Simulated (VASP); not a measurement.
# Si2Ge (C2/m) in VASP: a series of runs

Runs on Si2Ge. Level: PBE. Tasks: single point, relaxation of cell and atoms.

All numbers are computed with VASP 6.6.1; they aren't measurements. Logs are shortened: lines on timing, memory, paths and dates and some standing lists are left out, and cuts for length are marked.

## 1. The cell of the first run

It takes space group C2/m (No. 12, monoclinic). Conventional cell: a = 5.688 Å, b = 4.931 Å, c = 7.337 Å, α = 90.00°, β = 105.09°, γ = 90.00°. Within 3.4 Å of Si (site symmetry m) lie 5 Ge at 2.55 to 3.21 Å and 5 Si at 2.60 to 3.21 Å. Si (site symmetry m) has 6 Si at 2.55 to 3.21 Å and 4 Ge at 2.60 to 3.18 Å within 3.4 Å. Ge (site symmetry m) has 9 Si at 2.55 to 3.21 Å and 1 Ge at 3.21 Å within 3.4 Å.

## 2. Single point, PBE

INCAR

```
SYSTEM = Si2Ge
  PREC = Accurate
  ENCUT = 520
  EDIFF = 1E-6
  ISMEAR = 0
  SIGMA = 0.1
  LREAL = .FALSE.
  LASPH = .TRUE.
  NELM = 80
  ALGO = Normal
  ISIF = 2
  LWAVE = .FALSE.
  LCHARG = .FALSE.
  GGA = PE
  NBANDS = 31
```

KPOINTS

```
Automatic mesh
0
G
  6 6 4
  0 0 0
```

POSCAR

```
Si2Ge
1.0
    2.8439481000     -2.4656152800      0.0000000000
    2.8439481000      2.4656152800      0.0000000000
   -1.9103719600      0.0000000000      7.0844059800
Si Ge
4 2
Direct
    0.3750000000      0.3750000000      0.6250000000
    0.7083333300      0.7083333300      0.9583333300
    0.2916666700      0.2916666700      0.0416666700
    0.6250000000      0.6250000000      0.3750000000
    0.0416666700      0.0416666700      0.2916666700
    0.9583333300      0.9583333300      0.7083333300
```

Potentials or basis: VASP PAW PBE potentials, release 64 (Si, Ge_d).

On the command line:

```sh
cat potpaw_PBE.64/Si/POTCAR potpaw_PBE.64/Ge_d/POTCAR > POTCAR
mpirun -np 1 vasp_std > vasp.out
```

OUTCAR:

```text
SYSTEM = Si2Ge
   PREC = Accurate
   ENCUT = 520
   EDIFF = 1E-6
   ISMEAR = 0
   LREAL = .FALSE.
   LASPH = .TRUE.
   NELM = 80
   ISIF = 2
   GGA = PE

 ion  position               nearest neighbor table
   1  0.375  0.375  0.625-   6 2.55   6 2.55   4 2.60   6 2.60   5 2.68   2 2.68
   2  0.708  0.708  0.958-   3 2.55   3 2.55   3 2.60   6 2.60   1 2.68   5 2.68
   3  0.292  0.292  0.042-   2 2.55   2 2.55   2 2.60   5 2.60   4 2.68   6 2.68
   4  0.625  0.625  0.375-   5 2.55   5 2.55   1 2.60   5 2.60   3 2.68   6 2.68
   5  0.042  0.042  0.292-   4 2.55   4 2.55   3 2.60   4 2.60   1 2.68   2 2.68
   6  0.958  0.958  0.708-   1 2.55   1 2.55   2 2.60   1 2.60   4 2.68   3 2.68

  LATTYP: Found a base centered monoclinic cell.
 ALAT       =     5.6878962000
 B/A-ratio  =     0.8669691546
 C/A-ratio  =     1.2900131110
 COS(beta)  =    -0.2603587325

  Lattice vectors:

 A1 = (   2.8439481000,  -2.4656152800,   0.0000000000)
 A2 = (   2.8439481000,   2.4656152800,   0.0000000000)
 A3 = (  -1.9103719600,   0.0000000000,   7.0844059800)

Analysis of symmetry for initial positions (statically):
=====================================================================
 Subroutine PRICEL returns:
 Original cell was already a primitive cell.

 Routine SETGRP: Setting up the symmetry group for a
 base centered monoclinic supercell.

 Subroutine GETGRP returns: Found  4 space group operations
 (whereof  4 operations were pure point group operations)
 out of a pool of  4 trial point group operations.

The static configuration has the point symmetry C_2h.

Analysis of symmetry for dynamics (positions and initial velocities):
=====================================================================
 Subroutine PRICEL returns:
 Original cell was already a primitive cell.

 Routine SETGRP: Setting up the symmetry group for a
 base centered monoclinic supercell.

 Subroutine GETGRP returns: Found  4 space group operations
 (whereof  4 operations were pure point group operations)
 out of a pool of  4 trial point group operations.

The dynamic configuration has the point symmetry C_2h.

 Subroutine INISYM returns: Found  4 space group operations
 (whereof  4 operations are pure point group operations),
 and found     1 'primitive' translations

----------------------------------------------------------------------------------------

                                     Primitive cell

  volume of cell :      99.3529

  direct lattice vectors                    reciprocal lattice vectors
     2.843948100 -2.465615280  0.000000000     0.175811928 -0.202789139  0.047409222
     2.843948100  2.465615280  0.000000000     0.175811928  0.202789139  0.047409222
    -1.910371960  0.000000000  7.084405980     0.000000000  0.000000000  0.141155095

  length of vectors
     3.763947330  3.763947330  7.337460672     0.272545232  0.272545232  0.141155095

  position of ions in fractional coordinates (direct lattice)
     0.375000000  0.375000000  0.625000000
     0.708333330  0.708333330  0.958333330
     0.291666670  0.291666670  0.041666670
     0.625000000  0.625000000  0.375000000
     0.041666670  0.041666670  0.291666670
     0.958333330  0.958333330  0.708333330

  ion indices of the primitive-cell ions
   primitive index   ion index
                 1           1
                 2           2
                 3           3
                 4           4
                 5           5
                 6           6

----------------------------------------------------------------------------------------

 KPOINTS: Automatic mesh

Automatic generation of k-mesh.
 Grid dimensions read from file:
 generate k-points for:    6    6    4

 Generating k-lattice:

  Cartesian coordinates                     Fractional coordinates (reciprocal lattice)
     0.029301988 -0.033798190  0.007901537     0.166666667 -0.000000000 -0.000000000
     0.029301988  0.033798190  0.007901537    -0.000000000  0.166666667 -0.000000000
     0.000000000  0.000000000  0.035288774     0.000000000  0.000000000  0.250000000

  Length of vectors
     0.045424205  0.045424205  0.035288774

  Shift w.r.t. Gamma in fractional coordinates (k-lattice)
     0.000000000  0.000000000  0.000000000

 Subroutine IBZKPT returns following result:
 ===========================================

 Found     47 irreducible k-points:

 Following reciprocal coordinates:
            Coordinates               Weight
  0.000000  0.000000  0.000000      1.000000
  0.166667  0.000000  0.000000      4.000000
  0.333333 -0.000000 -0.000000      4.000000
  0.500000  0.000000  0.000000      2.000000
  0.166667  0.166667  0.000000      2.000000
  0.333333  0.166667  0.000000      4.000000
[... 16 lines left out ...]
 -0.333333  0.166667  0.250000      4.000000
 -0.166667  0.166667  0.250000      4.000000
 [... further k-points ...]
   k-points           NKPTS =     47   k-points in BZ     NKDIM =     47   number of bands    NBANDS=     31
   number of dos      NEDOS =    301   number of ions     NIONS =      6
   total plane-waves  NPLWV =  43904
   dimension x,y,z NGX =    28 NGY =   28 NGZ =   56
   dimension x,y,z NGXF=    56 NGYF=   56 NGZF=  112
   ions per type =               4   2
   NGX,Y,Z   is equivalent  to a cutoff of  12.37, 12.37, 12.69 a.u.
   NGXF,Y,Z  is equivalent  to a cutoff of  24.73, 24.73, 25.38 a.u.
 SYSTEM =  Si2Ge
   PREC   = accura    normal or accurate (medium, high low for compatibility)
   ISTART =      0    job   : 0-new  1-cont  2-samecut
   ICHARG =      2    charge: 1-file 2-atom 10-const
   ISPIN  =      1    spin polarized calculation?
   LNONCOLLINEAR =      F non collinear calculations
   LSORBIT =      F    spin-orbit coupling
   LASPH  =      T    aspherical Exc in radial PAW
   ENCUT  =  520.0 eV  38.22 Ry    6.18 a.u.   7.00  7.00 13.64*2*pi/ulx,y,z
   NELM   =     80;   NELMIN=  2; NELMDL= -5     # of ELM steps
   EDIFF  = 0.1E-05   stopping-criterion for ELM
   LREAL  =      F    real-space projection
   EDIFFG = 0.1E-04   stopping-criterion for IOM
   NSW    =      0    number of steps for IOM
   IBRION =     -1    ionic relax: 0-MD 1-quasi-New 2-CG
   NFREE  =      0    steps in history (QN), initial steepest desc. (CG)
   ISIF   =      2    stress and relaxation
   ISYM   =      2    0-nonsym 1-usesym 2-fastsym
   POTIM  = 0.5000    time-step for ionic-motion
   TEBEG  =    0.0;   TEEND  =   0.0 temperature during run
   PSTRESS=    0.0 pullay stress
   NELECT =      44.0000    total number of electrons
   NUPDOWN=      -1.0000    fix difference up-down
   EMIN   =  10.00;   EMAX   =-10.00  energy-range for DOS
   EFERMI =   0.00;   METHOD = LEGACY
   ISMEAR =     0;   SIGMA  =   0.10  broadening in eV -4-tet -1-fermi 0-gaus
   EFERMI_NEDOS =   21; number of points for ismear=-14 and -15
   IALGO  =     38    algorithm
   IMIX   =      4    mixing-type and parameters
     AMIX     =   0.40;   BMIX     =  1.00
     AMIX_MAG =   1.60;   BMIX_MAG =  1.00
  volume/ion in A,a.u.               =      16.56       111.74
  Fermi-wavevector in a.u.,A,eV,Ry     =   1.247859  2.358112 21.186347  1.557153
  Thomas-Fermi vector in A             =   2.381972
   LORBIT       =      0    0 simple, 1 ext, 2 COOP (PROOUT), +10 PAW based schemes
   GGA     = PE    functional components
   LHFCALC =     F    Hartree Fock is set to
   AEXX    =    0.0000 exact exchange contribution
   IVDW    =     0    specifies the selected vdW correction
   LEPSILON=     F    determine dielectric tensor
   LRPA    =     F    only Hartree local field effects (RPA)
 non-spin polarized calculation
 Gauss-broadening in eV      SIGMA  =   0.10
  energy-cutoff  :      520.00
  volume of cell :       99.35
 maximum number of plane-waves:      2696
   NGX = 13   NGY = 13   NGZ = 27

 number of electron      43.9999996 magnetization

 Free energy of the ion-electron system (eV)
  ---------------------------------------------------
  ext. energy  EPLUGINS =         0.00000000
  ---------------------------------------------------
  free energy    TOTEN  =       -28.73995141 eV

  energy without entropy =      -28.72484411  energy(sigma->0) =      -28.73239776

 E-fermi :   8.1249     XC(G=0): -11.0173

 val. band max:        8.1235517892   @ k =   0.1667   0.0000   0.5000
 cond. band min:       8.1370371264   @ k =  -0.3333   0.1667   0.5000
 fundamental gap:      0.0134853372
 Fermi energy:         8.1249072254

 k-point     1 :       0.0000    0.0000    0.0000
  band No.  band energies     occupation
      1     -16.4272      2.00000
      2     -16.4230      2.00000
      3     -16.4120      2.00000
      4     -16.4053      2.00000
      5     -16.4025      2.00000
      6     -16.4016      2.00000
[... 23 lines left out ...]
     30      12.6847      0.00000
     31      12.7227      0.00000

 k-point     2 :       0.1667    0.0000    0.0000
  band No.  band energies     occupation
      1     -16.4271      2.00000
      2     -16.4225      2.00000
      3     -16.4125      2.00000
      4     -16.4045      2.00000
      5     -16.4027      2.00000
      6     -16.4020      2.00000
[... 23 lines left out ...]
     30      12.2194      0.00000
     31      13.6488      0.00000

 k-point     3 :       0.3333   -0.0000   -0.0000
  band No.  band energies     occupation
      1     -16.4274      2.00000
      2     -16.4217      2.00000
      3     -16.4132      2.00000
      4     -16.4055      2.00000
      5     -16.4032      2.00000
      6     -16.4020      2.00000
[... 23 lines left out ...]
     30      13.2037      0.00000
     31      13.6195      0.00000

 k-point     4 :       0.5000    0.0000    0.0000
  band No.  band energies     occupation
      1     -16.4278      2.00000
      2     -16.4215      2.00000
      3     -16.4136      2.00000
      4     -16.4064      2.00000
      5     -16.4036      2.00000
      6     -16.4023      2.00000
[... 23 lines left out ...]
     30      12.5939      0.00000
     31      12.8977      0.00000

 k-point     5 :       0.1667    0.1667    0.0000
  band No.  band energies     occupation
      1     -16.4271      2.00000
      2     -16.4223      2.00000
      3     -16.4128      2.00000
      4     -16.4043      2.00000
      5     -16.4040      2.00000
      6     -16.4012      2.00000
[... 23 lines left out ...]
     30      13.5201      0.00000
     31      13.8524      0.00000
[... 542 lines left out ...]
     30      13.4794      0.00000
     31      13.8336      0.00000

 k-point    22 :       0.5000    0.1667    0.2500
  band No.  band energies     occupation
      1     -16.4272      2.00000
      2     -16.4211      2.00000
      3     -16.4139      2.00000
      4     -16.4076      2.00000
      5     -16.4040      2.00000
      6     -16.4032      2.00000
[... 23 lines left out ...]
     30      13.5070      0.00000
     31      13.5737      0.00000

 k-point    23 :      -0.3333    0.1667    0.2500
  band No.  band energies     occupation
      1     -16.4267      2.00000
      2     -16.4207      2.00000
      3     -16.4136      2.00000
      4     -16.4061      2.00000
      5     -16.4034      2.00000
      6     -16.4027      2.00000
[... 23 lines left out ...]
     30      13.3579      0.00000
     31      13.9189      0.00000

 k-point    24 :      -0.1667    0.1667    0.2500
  band No.  band energies     occupation
      1     -16.4268      2.00000
      2     -16.4210      2.00000
      3     -16.4129      2.00000
      4     -16.4040      2.00000
      5     -16.4029      2.00000
      6     -16.4023      2.00000
[... 23 lines left out ...]
     30      13.3715      0.00000
     31      13.4809      0.00000

 [... further k-points ...]

------------------------ aborting loop because EDIFF is reached ----------------------------------------

  FORCE on cell =-STRESS in cart. coord.  units (eV):
  Direction    XX          YY          ZZ          XY          YZ          ZX
  --------------------------------------------------------------------------------------
  -------------------------------------------------------------------------------------
  Total       -0.3845900     -0.2642235      1.3744696      0.0000000      0.0000000      0.7978983
  in kB       -6.2019479     -4.2609033     22.1648754      0.0000000      0.0000000     12.8670125
  external PRESSURE =       3.9006747 kB  Pullay stress =       0.0000000 kB

 VOLUME and BASIS-vectors are now :
 -----------------------------------------------------------------------------
  energy-cutoff  :      520.00
  volume of cell :       99.35
      direct lattice vectors                 reciprocal lattice vectors
     2.843948100 -2.465615280  0.000000000     0.175811928 -0.202789139  0.047409222
     2.843948100  2.465615280  0.000000000     0.175811928  0.202789139  0.047409222
    -1.910371960  0.000000000  7.084405980     0.000000000  0.000000000  0.141155095

 POSITION                                       TOTAL-FORCE (eV/Angst)
 -----------------------------------------------------------------------------------
      0.93898      0.00000      4.42775         0.336087      0.000000      0.015997
      2.19815      0.00000      6.78922        -0.490919      0.000000      0.019841
      1.57937      0.00000      0.29518         0.490919      0.000000     -0.019841
      2.83855      0.00000      2.65665        -0.336087      0.000000     -0.015997
     -0.32020      0.00000      2.06629        -0.042630      0.000000     -0.063129
      4.09772      0.00000      5.01812         0.042630      0.000000      0.063129
 -----------------------------------------------------------------------------------
    total drift:                               -0.000000     -0.000000      0.000000

  FREE ENERGIE OF THE ION-ELECTRON SYSTEM (eV)
  ---------------------------------------------------
  free  energy   TOTEN  =       -28.7399514098 eV

  energy  without entropy=      -28.7248441128  energy(sigma->0) =      -28.73239776
```

It took 1.9 min on 1 thread of Intel Xeon 6975P-C (Granite Rapids), shared host; peak memory 0.27 GiB.

What came out:

* Free energy: -28.7400 eV
* Pressure: 0.4 GPa
* Largest force: 0.491 eV/Å
* Band gap on the k mesh: zero (bands 22 and 23 overlap by 2.97 eV)

Forces in eV/Å, atoms in the order of the input:
```
Si   0.336  0.000  0.016
Si  -0.491  0.000  0.020
Si   0.491  0.000 -0.020
Si  -0.336  0.000 -0.016
Ge  -0.043  0.000 -0.063
Ge   0.043  0.000  0.063
```

Stress tensor (GPa, compression positive):
```
-0.62  0.00  1.29
 0.00 -0.43  0.00
 1.29  0.00  2.22
```

Levels at points of the mesh, in eV from the Fermi level:
| k point | band 18 | band 19 | band 20 | band 21 | band 22 | band 23 | band 24 | band 25 | band 26 | band 27 |
| --- | --- | --- | --- | --- | --- | --- | --- | --- | --- | --- |
| (0.00, 0.00, 0.00) | -2.40 | -2.27 | -2.15 | -1.84 | -1.73 | 0.97 | 1.00 | 2.16 | 3.33 | 3.57 |
| (0.50, 0.00, 0.00) | -2.06 | -1.42 | -1.29 | -1.21 | 0.68 | 0.79 | 1.68 | 2.30 | 2.35 | 3.44 |
| (0.50, 0.50, 0.00) | -5.47 | -3.76 | -3.62 | -3.57 | -3.44 | -0.93 | -0.82 | 3.19 | 3.23 | 5.04 |
| (0.00, 0.00, 0.50) | -2.67 | -2.04 | -1.82 | -1.51 | -0.24 | -0.21 | 1.72 | 3.41 | 3.61 | 3.77 |
| (0.50, 0.00, 0.50) | -2.81 | -1.77 | -1.64 | 0.27 | 0.28 | 0.58 | 0.61 | 2.12 | 2.14 | 2.72 |
| (0.50, 0.50, 0.50) | -5.67 | -4.66 | -4.64 | -2.03 | -1.79 | -1.51 | 0.74 | 0.96 | 1.73 | 3.82 |

## 3. Single point, PBE

This run uses another cell than the first one, of 16.79 Å³/atom.

INCAR

```
  ALGO = Normal
  EDIFF = 1E-7
  ENCUT = 520
  GGA = PE
  ISIF = 2
  ISMEAR = 0
  LASPH = T
  LCHARG = F
  LREAL = F
  LWAVE = F
  NBANDS = 31
  NELM = 60
  PREC = Accurate
  SIGMA = 0.1
```

KPOINTS

```
k-points
0
Gamma
  6 6 4
```

POSCAR

```
Si2Ge
1.0
    2.8496015392     -2.4506404626      0.0455815737
    2.8496015392      2.4506404626      0.0455815737
   -1.8006237541      0.0000000000      7.1826297870
Si Ge
4 2
Direct
    0.3984459331      0.3984459331      0.6306538875
    0.6964878837      0.6964878837      0.9582710793
    0.3035121163      0.3035121163      0.0417289207
    0.6015540669      0.6015540669      0.3693461125
    0.0230248398      0.0230248398      0.2871527921
    0.9769751602      0.9769751602      0.7128472079
```

Potentials or basis: VASP PAW PBE potentials, release 64 (Si, Ge_d).

On the command line:

```sh
cat potpaw_PBE.64/Si/POTCAR potpaw_PBE.64/Ge_d/POTCAR > POTCAR
mpirun -np 1 vasp_std > vasp.out
```

It took 2.4 min on 1 thread of Intel Xeon 6975P-C (Granite Rapids), shared host; peak memory 0.27 GiB.

Results (log left out):

```yaml
Free_energy: -28.8461 eV
Pressure: 0.0 GPa
Largest_force: 0.013 eV/Å
Band_gap_on_the_k_mesh: zero (bands 22 and 23 overlap by 3.53 eV)
```

Forces on the atoms (eV/Å):
```
Si   0.012  0.000 -0.006
Si  -0.010  0.000  0.001
Si   0.010  0.000 -0.001
Si  -0.012  0.000  0.006
Ge  -0.004  0.000 -0.001
Ge   0.004  0.000  0.001
```

Stress tensor (GPa, compression positive):
```
-0.03  0.00 -0.02
 0.00 -0.02  0.00
-0.02  0.00  0.08
```

Levels at points of the mesh, in eV from the Fermi level:
```
           k point  band 18  band 19  band 20  band 21  band 22  band 23  band 24  band 25  band 26  band 27
(0.00, 0.00, 0.00)    -2.52    -2.26    -1.99    -1.81    -1.76     0.75     0.94     2.14     3.15     3.36
(0.50, 0.00, 0.00)    -2.04    -1.65    -1.20    -0.89     0.70     0.74     1.52     1.98     2.58     3.35
(0.50, 0.50, 0.00)    -5.45    -3.87    -3.73    -3.52    -3.49    -1.00    -0.47     2.95     3.21     4.86
(0.00, 0.00, 0.50)    -2.36    -1.91    -1.87    -1.59    -0.07     0.09     1.70     3.25     3.53     3.60
(0.50, 0.00, 0.50)    -2.78    -1.86    -1.58     0.11     0.52     0.58     0.86     2.38     2.43     2.63
(0.50, 0.50, 0.50)    -5.53    -4.49    -4.47    -1.96    -1.79    -1.63     0.19     0.61     1.71     3.85
```

(Continued in part 2 of 2.)

The gap in the log of VASP goes by the Fermi energy; the results here count the filled bands.